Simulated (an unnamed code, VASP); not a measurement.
## Two plane-wave programs on CaGaAs

The input INCAR:

```
SYSTEM = CaGaAs
PREC = Accurate
ENCUT = 600
EDIFF = 1E-7
ISMEAR = 0
SIGMA = 0.1
LREAL = .FALSE.
LASPH = .TRUE.
NELM = 80
ALGO = Fast
ISIF = 3
LWAVE = .FALSE.
LCHARG = .FALSE.
GGA = PE
IBRION = 2
NSW = 100
EDIFFG = -0.01
```

The input KPOINTS:

```
regular mesh
0
G
  12 12 12
  0 0 0
```

POSCAR

```
CaGaAs
1.0
    4.2801249500      0.0000000000      0.0000000000
   -2.1400624800      3.7066969400      0.0000000000
    0.0000000000      0.0000000000      4.2986860900
Ca Ga As
1 1 1
Direct
    0.0000000000      0.0000000000      0.0000000000
    0.6666666700      0.3333333300      0.5000000000
    0.3333333300      0.6666666700      0.5000000000
```

Input for the unnamed code:

```yaml
crystal:
  lattice:
    - [4.28012495, 0.0, 0.0]
    - [-2.14006248, 3.70669694, 0.0]
    - [0.0, 0.0, 4.29868609]
  atoms:
    - { symbol: Ca, position: [0.0, 0.0, 0.0] }
    - { symbol: Ga, position: [0.66666667, 0.33333333, 0.5] }
    - { symbol: As, position: [0.33333333, 0.66666667, 0.5] }
basis:
  ecutwfc: 420
kpoints:
  mp_grid: { grid: [12, 12, 12] }
hamiltonian:
  xc: pbe
scf:
  occupations: { method: gaussian, width: 0.1 }
output:
  forces: true
  stress: true
  eigenvalues: true
  write_density: true
  write_potential: true
  elf: true
  volumetric_format: npy
relax:
  adjacent_minimum: "off"
  f_tol: 0.01
  max_steps: 80
  cell: { stress_tol: 0.05 }
```

Change from the starting cell: species swapped into the CeCuSi type (P-6m2, No. 187).

Alike in both runs: task relaxation of cell and atoms; functional PBE; k mesh 12 × 12 × 12; occupations gaussian, width 0.1 eV; no spin polarisation.

|  | VASP | unnamed code |
| --- | --- | --- |
| version | VASP 6.6.1 | unnamed code |
| potentials or method | VASP PAW PBE potentials, release 64 (Ca_sv, Ga_d, As) | scalar-relativistic, plane waves, PAW |
| plane-wave cutoff (eV) | 600 | 420 |
| valence electrons in the cell | 28 | 38 |

```tsv
	VASP	unnamed code	unnamed code less VASP
gap on the k mesh at the Fermi level, each at its own relaxed structure (eV)	none	none	-
relaxed volume (Å³/atom)	23.76	23.69	-0.069
relaxed length of the cell vector where the two differ most in proportion (Å)	4.090	4.086	-0.0044
```

A gap of «none» marks a metal or a gap that the smearing closes. VASP's potentials hold 28 valence electrons a cell and the unnamed code's 38, so a difference there can come from the potentials and not from the codes.

Time and hardware:

- unnamed code: 246 s of wall time on 1 thread of an Arm Neoverse N1, started by `dft run input.yaml --threads 1 --pin off --max-ram 2048MiB --backend cpu --events-out ev --progress --plain --runs-dir out`.

Each run was timed once on a host shared with other jobs, which can slow it. The unnamed code's time covers its whole relaxation, of 5 steps. The unnamed code was a development build. These times show the scale of the cost.
